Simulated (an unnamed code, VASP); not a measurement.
## Co3Sn2 in VASP and in the unnamed code

Contents of INCAR:

```
PREC     = Accurate       # precision mode
ENCUT    = 520            # plane-wave cutoff, eV
EDIFF    = 1E-7           # SCF threshold, eV
ISMEAR   = 0              # smearing method
SIGMA    = 0.1            # smearing width, eV
LREAL    = F              # projectors in reciprocal space
LASPH    = T              # aspherical terms in the spheres
NELM     = 150            # most SCF steps
ALGO     = Normal         # electronic algorithm
ISIF     = 2              # what is computed and relaxed
LWAVE    = F              # write WAVECAR
LCHARG   = F              # write CHGCAR
ISPIN    = 2              # spin polarisation
MAGMOM   = 1.25 1.25 0.55 0 0 # initial moments
LORBIT   = 11             # projections on sites
LMAXMIX  = 4              # l up to which the mixer works
GGA      = PS             # functional
NBANDS   = 40             # bands
```

File KPOINTS:

```
regular mesh
0
Gamma
  3 3 2
```

Contents of POSCAR:

```
Co3Sn2
1.0
    4.2229921449      0.0000000000      0.0000000000
   -2.1114960725      3.6572184775      0.0000000000
    0.0000000000      0.0000000000      5.0668540000
Co Sn
3 2
Direct
    0.0000000000      0.0000000000      0.7463570000
    0.0000000000      0.0000000000      0.2536430000
    0.6666666667      0.3333333333      0.0000000000
    0.6666666667      0.3333333333      0.5000000000
    0.3333333333      0.6666666667      0.0000000000
```

Input for the unnamed code:

```yaml
crystal:
  lattice:
    - [4.2229921449, 0.0, 0.0]
    - [-2.1114960725, 3.6572184775, 0.0]
    - [0.0, 0.0, 5.066854]
  atoms:
    - { symbol: Co, position: [0.0, 0.0, 0.746357], spin: 1.25 }
    - { symbol: Co, position: [0.0, 0.0, 0.253643], spin: 1.25 }
    - { symbol: Co, position: [0.6666666667, 0.3333333333, 0.0], spin: 0.55 }
    - { symbol: Sn, position: [0.6666666667, 0.3333333333, 0.5] }
    - { symbol: Sn, position: [0.3333333333, 0.6666666667, 0.0] }
basis:
  ecutwfc: 420
kpoints:
  mp_grid: { grid: [3, 3, 2] }
hamiltonian:
  xc: pbesol
scf:
  occupations: { method: gaussian, width: 0.1 }
output:
  forces: true
  stress: true
  eigenvalues: true
  populations: true
magnetization:
  spin_polarized: true
```

Alike in both runs: task single point; functional PBEsol; k mesh 3 × 3 × 2; occupations gaussian, width 0.1 eV; collinear spin.

|  | VASP | unnamed code |
| --- | --- | --- |
| version | VASP 6.6.1 | unnamed code |
| potentials or method | VASP PAW PBE potentials, release 64 (Co, Sn_d) | scalar-relativistic, plane waves, PAW |
| plane-wave cutoff (eV) | 520 | 420 |
| valence electrons in the cell | 55 | 79 |

The unnamed code gave:

```
gap on the k mesh at the Fermi level (eV)                     : none
pressure (GPa)                                                : -4.4
traceless stress, the component that is largest in VASP (GPa) : 0.73
rms of the force components (eV/Å)                            : 0.006
net moment per atom (μB)                                      : 0.75
size of the moment on the site where the two differ most (μB) : 0.02
```

Problem. Which values does VASP return?

Solution. gap on the k mesh at the Fermi level (eV): none; pressure (GPa): -4.4; traceless stress, the component that is largest in VASP (GPa): 0.78; rms of the force components (eV/Å): 0.006; net moment per atom (μB): 0.75; size of the moment on the site where the two differ most (μB): 0.05.

VASP's potentials were made for PBE, not for PBEsol. Site moments also hang on the region over which each program counts them. Atom by atom the forces differ by 0.000 eV/Å (rms over components). A gap of «none» marks a metal or a gap that the smearing closes. VASP's potentials hold 55 valence electrons a cell and the unnamed code's 79, so a difference there can come from the potentials and not from the codes.

The k mesh is coarse, so the values compare programs but aren't converged.

Cost of the runs:

- unnamed code: 15 s of wall time on 1 thread of an Intel Xeon at 2.5 GHz (Skylake/Cascade Lake), started by `dft run input.yaml --threads 1 --pin off --max-ram 2560MiB --backend cpu --events-out ev --progress --plain --runs-dir out`.

Each run was timed once on a shared host, so it is rough. A time includes anything else that the run computed. The unnamed code was a development build.
